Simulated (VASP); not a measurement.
A run of VASP 6.6.1:

Contents of POSCAR:

```
SiS2
1.0
    3.1337130000     -0.0000010000      0.0000000000
   -1.5668560000      2.7138760000      0.0000000000
    0.0000000000      0.0000000000     18.0000000000
Si S
1 2
Direct
    0.0000000000      0.0000000000      0.5000000000
    0.3333330000      0.6666670000      0.5749940000
    0.6666670000      0.3333330000      0.4250060000
```

Contents of INCAR.step1:

```
SYSTEM = SiS2
ALGO = Normal
EDIFF = 1E-5
ENCUT = 440
GGA = PE
GGA_COMPAT = .False.
ISMEAR = -1
LASPH = .True.
LCHARG = .False.
LREAL = .False.
LWAVE = .True.
NBANDS = 15
NELM = 120
NELMDL = -8
PREC = Accurate
SIGMA = 0.05
```

The input INCAR.step2:

```
SYSTEM = SiS2
ALGO = Normal
EDIFF = 1E-6
ENCUT = 440
GGA_COMPAT = .False.
ISIF = 2
ISMEAR = -1
ISTART = 1
LASPH = .True.
LCHARG = .False.
LMIXTAU = .True.
LREAL = .False.
LWAVE = .False.
METAGGA = R2SCAN
NBANDS = 15
NELM = 120
PREC = Accurate
SIGMA = 0.05
```

The input KPOINTS:

```
k-points
0
Gamma
  6 6 1
  0 0 0
```

Potentials or basis: VASP PAW PBE potentials, release 64 (Si, S).

Run with:

```console
$ cat potpaw_PBE.64/Si/POTCAR potpaw_PBE.64/S/POTCAR > POTCAR
$ cp INCAR.step1 INCAR
$ mpirun -np 1 vasp_std > vasp.out
$ cp INCAR.step2 INCAR
$ mpirun -np 1 vasp_std > vasp.out
```

Hardware: 1 thread of Intel(R) Xeon(R) Processor (Emerald Rapids), on a shared host.

Question: How long does it take, and how much memory?

Answer: It took 73 s on 1 thread of Intel(R) Xeon(R) Processor (Emerald Rapids), with other jobs on the host, peak memory 0.26 GiB. Counts: k points 7.
